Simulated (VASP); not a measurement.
A run of VASP 6.6.1 is set up as follows.

The input INCAR:

```
SYSTEM = Al3InN4
PREC = Accurate ; ENCUT = 520
EDIFF = 1E-7 ; ISMEAR = 0
SIGMA = 0.1 ; LREAL = .False.
LASPH = .True. ; NELM = 100
ALGO = Normal ; ISIF = 2
LWAVE = .False. ; LCHARG = .False.
GGA = CA ; NBANDS = 31
```

KPOINTS

```
Automatic mesh
0
Gamma
  6 6 6
  0 0 0
```

The input POSCAR:

```
Al3InN4
1.0
   -3.1814942319      0.0000000000      0.0000000000
    0.0000000000      5.5285124701      0.0182455253
    1.5907471159     -2.7811429505     -5.1736638206
In Al N
1 3 4
Direct
   -0.0023911659      0.3272502019     -0.0047823318
    0.5009307523      0.8371500557      0.0018615046
    0.7539184594      0.4208446087      0.5078369189
    0.2434219373      0.9109407508      0.4868438746
    0.7939589547      0.1246067621      0.5879179093
    0.3117466475      0.6496977639      0.6234932949
    0.5743429506      0.2155638762      0.1486859012
    0.0600714641      0.7499459808      0.1201429282
```

Potentials or basis: VASP PAW LDA potentials, release 64 (In_d, Al, N).

Command:

```sh
$ cat potpaw_LDA.64/In_d/POTCAR potpaw_LDA.64/Al/POTCAR potpaw_LDA.64/N/POTCAR > POTCAR
$ mpirun -np 1 vasp_std > vasp.out
```

Question: Estimate the band gap on the k mesh.

Answer: 2.42 eV.

Question: What does it give for the largest force?

Answer: 0.037 eV/Å.

Question: Estimate the pressure.

Answer: 0.4 GPa.

Forces on the atoms (eV/Å):
```
In   0.000 -0.008  0.032
Al   0.000 -0.016  0.032
Al   0.000  0.022  0.009
Al   0.000 -0.002  0.021
N    0.000 -0.013 -0.035
N    0.000 -0.003 -0.023
N    0.000  0.012 -0.025
N    0.000  0.007 -0.011
```

Caveat: spin-orbit coupling is left out, which moves the levels of the heavy elements.

Time and hardware: the LDA single point behind this (8 atoms in its input) took 2 min of wall time on one MPI rank of AMD EPYC 9R45 (Zen 5). The host was shared with other jobs, which can slow a run.
